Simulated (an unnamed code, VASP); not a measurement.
**Ge in VASP and in the unnamed code**

```xyz
1
Lattice="1.3826 -2.5195 0.0000 1.3826 2.5195 0.0000 0.0000 0.0000 2.5899" Properties=species:S:1:pos:R:3 pbc="T T T"
Ge    1.3826    0.0000    0.0000
```

Change from the starting cell: strain -0.0200 x Voigt [0, 0, 1, 0, 0, 0], atoms carried along.

Alike in both runs: task single point; functional PBEsol; k mesh 24 × 24 × 22; occupations gaussian, width 0.15 eV; no spin polarisation.

|  | VASP | unnamed code |
| --- | --- | --- |
| version | VASP 6.6.1 | unnamed code |
| potentials or method | VASP PAW PBE potentials, release 64 (Ge_d) | scalar-relativistic, plane waves, PAW |
| plane-wave cutoff (eV) | 520 | 420 |
| valence electrons in the cell | 14 | 14 |

|  | VASP | unnamed code | unnamed code less VASP |
| --- | --- | --- | --- |
| gap on the k mesh at the Fermi level (eV) | none | none | - |
| pressure (GPa) | 1.5 | 1.7 | +0.14 |
| traceless stress, the component that is largest in VASP (GPa) | -2.63 | -2.66 | -0.030 |

VASP's potentials were made for PBE, not for PBEsol. A gap of «none» marks a metal or a gap that the smearing closes. With one functional, cell and mesh, what is left measures potentials, basis and numerics.

Time and hardware:

|  | VASP | unnamed code |
| --- | --- | --- |
| wall time | not given | 17 s |
| run on | 1 core | 1 thread |
| processor | Intel Xeon Platinum 8259CL (Skylake/Cascade Lake) | Arm Neoverse V2 |
| launch command | `mpirun -np 1 vasp_std > vasp.out` | `dft run input.yaml --threads 1 --pin off --max-ram 2560MiB --backend cpu --events-out ev --progress --plain --runs-dir out` |

Each run was timed once on a shared host, so it is rough. A time includes anything else that the run computed. The unnamed code was a development build. These times show the scale of the cost.
